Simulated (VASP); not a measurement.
A run of VASP 6.6.1:

The input INCAR:

```
ALGO = Normal ; EDIFF = 1E-7
ENCUT = 520 ; GGA = PE
ISIF = 2 ; ISMEAR = 0
IVDW = 12 ; LASPH = T
LCHARG = T ; LELF = T
LREAL = F ; LVHAR = T
LWAVE = F ; NBANDS = 14
NELM = 100 ; PREC = Accurate
SIGMA = 0.1
```

KPOINTS

```
k-points
0
Gamma
  18 18 18
```

File POSCAR:

```
TaH2
1.0
    0.0000000000      2.2445484201      2.2445484201
    2.2445484201      0.0000000000      2.2445484201
    2.2445484201      2.2445484201      0.0000000000
Ta H
1 2
Direct
    0.0000000000      0.0000000000      0.0000000000
    0.7500000000      0.7500000000      0.7500000000
    0.2500000000      0.2500000000      0.2500000000
```

Potentials or basis: VASP PAW PBE potentials, release 64 (Ta_pv, H).

Launch:

```console
$ cat potpaw_PBE.64/Ta_pv/POTCAR potpaw_PBE.64/H/POTCAR > POTCAR
$ mpirun -np 1 vasp_std > vasp.out
```

Hardware: 1 thread of Intel(R) Xeon(R) Platinum 8488C (Sapphire Rapids), with other jobs on the host.

Q: How long does it take, and how much memory?

A: Wall time 38 s on 1 thread of Intel(R) Xeon(R) Platinum 8488C (Sapphire Rapids), with other jobs on the host, peak memory 0.2 GiB. Counts: scf iterations 13, k points 195.
